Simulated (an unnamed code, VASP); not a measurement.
BP in VASP and in the unnamed code

INCAR

```
SYSTEM = BP
PREC = Accurate ; ENCUT = 520
EDIFF = 1E-6 ; ISMEAR = -1
SIGMA = 0.02 ; LREAL = .False.
LASPH = .True. ; NELM = 100
ALGO = Normal ; ISIF = 2
LWAVE = .False. ; LCHARG = .False.
GGA = PE ; NBANDS = 11
```

Contents of KPOINTS:

```
regular mesh
0
Gamma
  10 10 10
  0 0 0
```

File POSCAR:

```
BP
1.0
   -0.0874149946      2.2943164735      2.2943164735
    2.2943164735     -0.0874149946      2.2943164735
    2.2943164735      2.2943164735     -0.0874149946
B P
1 1
Direct
   -0.0011357200     -0.0011357200     -0.0011357200
    0.2511357200      0.2511357200      0.2511357200
```

Input for the unnamed code:

```yaml
crystal:
  lattice:
    - [-0.0874149946, 2.2943164735, 2.2943164735]
    - [2.2943164735, -0.0874149946, 2.2943164735]
    - [2.2943164735, 2.2943164735, -0.0874149946]
  atoms:
    - { symbol: B, position: [-0.00113572, -0.00113572, -0.00113572] }
    - { symbol: P, position: [0.25113572, 0.25113572, 0.25113572] }
kpoints:
  mp_grid: { grid: [10, 10, 10] }
  band_path:
    path:
      - [0.0, 0.0, 0.0]
      - [-0.5, -0.5, 0.0]
      - [-0.375, -0.375, 0.25]
      - [-0.375, 0.0, 0.375]
      - [0.0, 0.0, 0.5]
      - [-0.5, -0.25, 0.25]
      - [0.0, 0.450521, 0.450521]
    npoints: 1
hamiltonian:
  xc: pbe
scf:
  occupations: { method: fermi_dirac, width: 0.02 }
  n_extra_bands: 4
output:
  forces: true
  stress: true
  eigenvalues: true
```

Change from the starting cell: epitaxial_111 strain +5.0%.

Alike in both runs: task single point; functional PBE; k mesh 10 × 10 × 10; occupations fermi-dirac, width 0.02 eV; no spin polarisation.

|  | VASP | unnamed code |
| --- | --- | --- |
| version | VASP 6.6.1 | unnamed code |
| potentials or method | VASP PAW PBE potentials, release 64 (B, P) | plane waves, PAW |
| plane-wave cutoff (eV) | 520 | 420 |
| valence electrons in the cell | 8 | 8 |

The unnamed code gave:

| Item | Value |
| --- | --- |
| gap on the k mesh at the Fermi level (eV) | 1.09 |
| pressure (GPa) | -10.9 |
| traceless stress, the component that is largest in VASP (GPa) | 5.97 |
| rms of the force components (eV/Å) | 0.024 |

Question: Which values does VASP return?

Answer: gap on the k mesh at the Fermi level (eV): 1.08; pressure (GPa): -11.1; traceless stress, the component that is largest in VASP (GPa): 5.98; rms of the force components (eV/Å): 0.023.

Atom by atom the forces differ by 0.002 eV/Å (rms over components).

Run times:

|  | VASP | unnamed code |
| --- | --- | --- |
| wall time | not given | 4.3 s |
| run on | 1 core | 4 threads |
| processor | Intel Xeon 6975P-C (Granite Rapids) | Intel Xeon at 2.5 GHz (Skylake/Cascade Lake) |
| launch command | `mpirun -np 1 vasp_std > vasp.out` | `dft run input.yaml --threads 4 --pin off --max-ram 4608MiB --backend cpu --events-out ev --progress --plain --runs-dir out` |

Each run was timed once on a host shared with other jobs, which can slow it. A run may also have computed things that aren't shown. The unnamed code was a development build.
